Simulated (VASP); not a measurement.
Si: single point with LDA

Crystal: Si.

```
Si
1.0
     0.00000    2.70097    2.70097
     2.70097    0.00000    2.70097
     2.70097    2.70097    0.00000
Si
2
Cartesian
  4.0515 4.0515 4.0515
  2.7010 2.7010 2.7010
```

| Property | Result |
| --- | --- |
| Program | VASP 6.6.1 |
| Task | single point |
| Functional | LDA |
| Potentials or basis | VASP PAW LDA potentials, release 64 (Si) |
| Cutoff | 500 eV |
| k mesh | 8 × 8 × 8 |
| Occupations | gaussian, width 0.02 eV |
| Spin | no spin polarisation |

```json
{
  "Pressure": "0.1 GPa",
  "Band gap on the k mesh": "0.49 eV (least direct gap 2.53 eV)"
}
```

Levels at points of the mesh, in eV from the valence-band top:
| k point | band 1 | band 2 | band 3 | band 4 | band 5 | band 6 | band 7 | band 8 | band 9 |
| --- | --- | --- | --- | --- | --- | --- | --- | --- | --- |
| (0.00, 0.00, 0.00) | -12.07 | 0.00 | 0.00 | 0.00 | 2.53 | 2.53 | 2.53 | 3.39 | 7.74 |
| (0.50, 0.00, 0.00) | -9.69 | -7.07 | -1.21 | -1.21 | 1.49 | 3.28 | 3.28 | 7.54 | 10.56 |
| (0.50, 0.50, 0.00) | -7.87 | -7.87 | -2.90 | -2.90 | 0.57 | 0.57 | 10.11 | 10.11 | 10.97 |

Wall time 9.3 s on 1 thread of Intel(R) Xeon(R) Processor (Emerald Rapids), with other jobs on the host, peak memory 0.13 GiB.

A k mesh can miss the band edges.
